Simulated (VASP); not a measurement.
# AlCo (P4/mmm) in VASP: notebook, part 3 of 3

VASP 6.6.1. Earlier steps stand in the parts before.

## (6) Single point, PBEsol

This run uses another cell than the first one, of the same volume but with other edges.

INCAR reads:

```
SYSTEM = AlCo
PREC     = Accurate       ! precision mode
ENCUT    = 520            ! plane-wave cutoff, eV
EDIFF    = 1E-6           ! SCF threshold, eV
ISMEAR   = 0              ! smearing method
SIGMA    = 0.15           ! smearing width, eV
LREAL    = .FALSE.        ! projectors in reciprocal space
LASPH    = .TRUE.         ! aspherical terms in the spheres
NELM     = 80             ! most SCF steps
ALGO     = Fast           ! electronic algorithm
ISIF     = 2              ! what is computed and relaxed
LWAVE    = .FALSE.        ! write WAVECAR
LCHARG   = .FALSE.        ! write CHGCAR
GGA      = PS             ! functional
NBANDS   = 13             ! bands
```

KPOINTS reads:

```
regular mesh
0
G
  24 24 24
  0 0 0
```

POSCAR reads:

```
AlCo
1.0
    3.0663065975      0.0000000000      0.0000000000
    0.0000000000      3.0663065975      0.0000000000
    0.0000000000      0.0000000000      2.3917191460
Al Co
1 1
Direct
    0.0000000000      0.0000000000      0.0000000000
    0.5000000000      0.5000000000      0.5000000000
```

Potentials or basis: VASP PAW PBE potentials, release 64 (Al, Co).

The run is started by

```console
$ cat potpaw_PBE.64/Al/POTCAR potpaw_PBE.64/Co/POTCAR > POTCAR
$ mpirun -np 1 vasp_std > vasp.out
```

OUTCAR:

```text
SYSTEM = AlCo
   PREC = Accurate
   ENCUT = 520
   EDIFF = 1E-6
   ISMEAR = 0
   LREAL = .FALSE.
   LASPH = .TRUE.
   NELM = 80
   ISIF = 2
   GGA = PS

 ion  position               nearest neighbor table
   1  0.000  0.000  0.000-   2 2.48   2 2.48   2 2.48   2 2.48   2 2.48   2 2.48   2 2.48   2 2.48

   2  0.500  0.500  0.500-   1 2.48   1 2.48   1 2.48   1 2.48   1 2.48   1 2.48   1 2.48   1 2.48

  LATTYP: Found a simple tetragonal cell.
 ALAT       =     3.0663065975
 C/A-ratio  =     0.7800000000

  Lattice vectors:

 A1 = (   3.0663065975,   0.0000000000,   0.0000000000)
 A2 = (   0.0000000000,   3.0663065975,   0.0000000000)
 A3 = (   0.0000000000,   0.0000000000,   2.3917191460)

Analysis of symmetry for initial positions (statically):
=====================================================================
 Subroutine PRICEL returns:
 Original cell was already a primitive cell.

 Routine SETGRP: Setting up the symmetry group for a
 simple tetragonal supercell.

 Subroutine GETGRP returns: Found 16 space group operations
 (whereof 16 operations were pure point group operations)
 out of a pool of 16 trial point group operations.

The static configuration has the point symmetry D_4h.

Analysis of symmetry for dynamics (positions and initial velocities):
=====================================================================
 Subroutine PRICEL returns:
 Original cell was already a primitive cell.

 Routine SETGRP: Setting up the symmetry group for a
 simple tetragonal supercell.

 Subroutine GETGRP returns: Found 16 space group operations
 (whereof 16 operations were pure point group operations)
 out of a pool of 16 trial point group operations.

The dynamic configuration has the point symmetry D_4h.

 Subroutine INISYM returns: Found 16 space group operations
 (whereof 16 operations are pure point group operations),
 and found     1 'primitive' translations

----------------------------------------------------------------------------------------

                                     Primitive cell

  volume of cell :      22.4875
[... 121 lines left out ...]
 RMM-DIIS sequential band-by-band and
 Gauss-broadening in eV      SIGMA  =   0.15
  energy-cutoff  :      520.00
  volume of cell :       22.49
 maximum number of plane-waves:       625
 NGX is ok and might be reduce to    24

 number of electron      12.0000000 magnetization

 Free energy of the ion-electron system (eV)
  ---------------------------------------------------
  ext. energy  EPLUGINS =         0.00000000
  ---------------------------------------------------
  free energy    TOTEN  =       -12.35686652 eV

  energy without entropy =      -12.33090463  energy(sigma->0) =      -12.34388558

 E-fermi :  10.6377     XC(G=0): -12.5168

 val. band max:       10.6374755617   @ k =   0.2917   0.0417   0.0000
 cond. band min:      10.6381684234   @ k =   0.4583   0.0833   0.0000
 fundamental gap:      0.0006928618
 Fermi energy:        10.6377257113

 k-point     1 :       0.0000    0.0000    0.0000
  band No.  band energies     occupation
      1      -0.4792      2.00000
      2       7.5999      2.00000
      3       7.7023      2.00000
      4       9.4642      2.00000
      5      10.6154      1.16647
      6      10.6154      1.16647
      7      14.0534      0.00000
      8      14.0534      0.00000
      9      18.4641      0.00000
     10      18.6846      0.00000
     11      24.2868      0.00000
     12      28.7093      0.00000
     13      29.1279      0.00000
[... 354 lines left out ...]
  band No.  band energies     occupation
      1       2.7065      2.00000
      2       4.1113      2.00000
      3       8.0381      2.00000
      4       8.4730      2.00000
      5      10.3413      1.99480
      6      10.3995      1.97530
      7      10.6527      0.88762
      8      17.4785      0.00000
      9      18.3840      0.00000
     10      20.2351      0.00000
     11      25.2814      0.00000
     12      27.0350      0.00000
     13      27.6369      0.00000

 [... further k-points ...]

------------------------ aborting loop because EDIFF is reached ----------------------------------------

  FORCE on cell =-STRESS in cart. coord.  units (eV):
  Direction    XX          YY          ZZ          XY          YZ          ZX
  --------------------------------------------------------------------------------------
  -------------------------------------------------------------------------------------
  Total       -1.6678613     -1.6678613      7.7641920      0.0000000      0.0000000      0.0000000
  in kB     -118.8308446   -118.8308446    553.1787841      0.0000000      0.0000000      0.0000000
  external PRESSURE =     105.1723650 kB  Pullay stress =       0.0000000 kB

 VOLUME and BASIS-vectors are now :
 -----------------------------------------------------------------------------
  energy-cutoff  :      520.00
  volume of cell :       22.49
      direct lattice vectors                 reciprocal lattice vectors
     3.066306598  0.000000000  0.000000000     0.326125248  0.000000000  0.000000000
     0.000000000  3.066306598  0.000000000     0.000000000  0.326125248  0.000000000
     0.000000000  0.000000000  2.391719146     0.000000000  0.000000000  0.418109293

 POSITION                                       TOTAL-FORCE (eV/Angst)
 -----------------------------------------------------------------------------------
      0.00000      0.00000      0.00000         0.000000      0.000000      0.000000
      1.53315      1.53315      1.19586         0.000000      0.000000      0.000000
 -----------------------------------------------------------------------------------
    total drift:                                0.000000     -0.000000     -0.000000

  FREE ENERGIE OF THE ION-ELECTRON SYSTEM (eV)
  ---------------------------------------------------
  free  energy   TOTEN  =       -12.3568665221 eV

  energy  without entropy=      -12.3309046313  energy(sigma->0) =      -12.34388558
```

Run time: 91 s. Hardware: 1 thread of Intel Xeon 6975P-C (Granite Rapids), shared host; peak memory 0.45 GiB.

Results:

```
Free energy            : -12.3569 eV
Pressure               : 10.5 GPa
Band gap on the k mesh : zero (bands 6 and 7 overlap by 2.90 eV)
```

Stress tensor (GPa, compression positive):
```
-11.88   0.00   0.00
  0.00 -11.88   0.00
  0.00   0.00  55.32
```

Caveat: the cell stands under pressure; the PAW data sets were made with another functional, which shifts forces and pressure a little; the run has no spin polarisation. Spin polarisation is off, so any magnetic state and its effect on volume and gap are missing.

## (7) Overview

| cell | further INCAR settings | gap on the mesh (eV) | pressure (GPa) |
| --- | --- | --- | --- |
| a = 3.168, b = 3.168, c = 2.240 Å, 2 atoms | ALGO = Fast; EDIFF = 1e-06; NBANDS = 13 | none | 21.4 |
| a = 2.515, b = 2.515, c = 3.556 Å, 2 atoms | ALGO = Fast; EDIFF = 1e-07; NBANDS = 13 | none | 7.2 |
| a = 2.980, b = 2.980, c = 2.533 Å, 2 atoms | ALGO = Fast; EDIFF = 1e-06; NBANDS = 13 | none | 3.7 |
| a = 2.656, b = 2.656, c = 3.187 Å, 2 atoms | ALGO = Fast; EDIFF = 1e-06; NBANDS = 13 | none | 2.8 |
| a = 3.066, b = 3.066, c = 2.392 Å, 2 atoms | ALGO = Fast; EDIFF = 1e-06; NBANDS = 13 | none | 10.5 |

Alike in all rows: task single point; level PBEsol; potentials or basis VASP PAW PBE potentials, release 64 (Al, Co); no spin polarisation; k mesh 24 × 24 × 24; cutoff (eV) 520; smearing gaussian 0.15 eV.

Caveats: the PAW data sets were made with another functional, which shifts forces and pressure a little; the run has no spin polarisation; the cell stands under pressure (at least some runs).

Absolute energies hang on the potentials; compare differences alone.
